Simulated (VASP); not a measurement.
Here is a VASP 6.6.1 calculation.

Contents of INCAR:

```
SYSTEM = Zr3Ti
PREC     = Accurate       ! precision mode
ENCUT    = 520            ! plane-wave cutoff, eV
EDIFF    = 1E-6           ! SCF threshold, eV
ISMEAR   = 0              ! smearing method
SIGMA    = 0.1            ! smearing width, eV
LREAL    = .FALSE.        ! projectors in reciprocal space
LASPH    = .TRUE.         ! aspherical terms in the spheres
NELM     = 60             ! most SCF steps
ALGO     = Normal         ! electronic algorithm
ISIF     = 2              ! what is computed and relaxed
LWAVE    = .FALSE.        ! write WAVECAR
LCHARG   = .FALSE.        ! write CHGCAR
GGA      = PE             ! functional
NBANDS   = 32             ! bands
```

File KPOINTS:

```
regular mesh
0
G
  6 6 6
  0 0 0
```

Contents of POSCAR:

```
Zr3Ti
1.0
   -2.2104677164      2.2104677164      4.4487560802
    2.2104677164     -2.2104677164      4.4487560802
    2.2104677164      2.2104677164     -4.4487560802
Zr Ti
3 1
Direct
    0.5000000000      0.5000000000      0.0000000000
    0.2500000000      0.7500000000      0.5000000000
    0.7500000000      0.2500000000      0.5000000000
    0.0000000000      0.0000000000      0.0000000000
```

Potentials or basis: VASP PAW PBE potentials, release 64 (Zr_sv, Ti_sv).

Command:

```bash
$ cat potpaw_PBE.64/Zr_sv/POTCAR potpaw_PBE.64/Ti_sv/POTCAR > POTCAR
$ mpirun -np 1 vasp_std > vasp.out
```

(1) What does it give for the band gap on the k mesh?

(2) Estimate the pressure.

Results:

(1) zero (bands 24 and 25 overlap by 1.02 eV).

(2) 0.0 GPa.

Run time: the PBE single point behind this (4 atoms in its input) took 3.9 min (wall time) on one MPI rank of Intel Xeon 8259CL. The host was shared, so the time is rough.
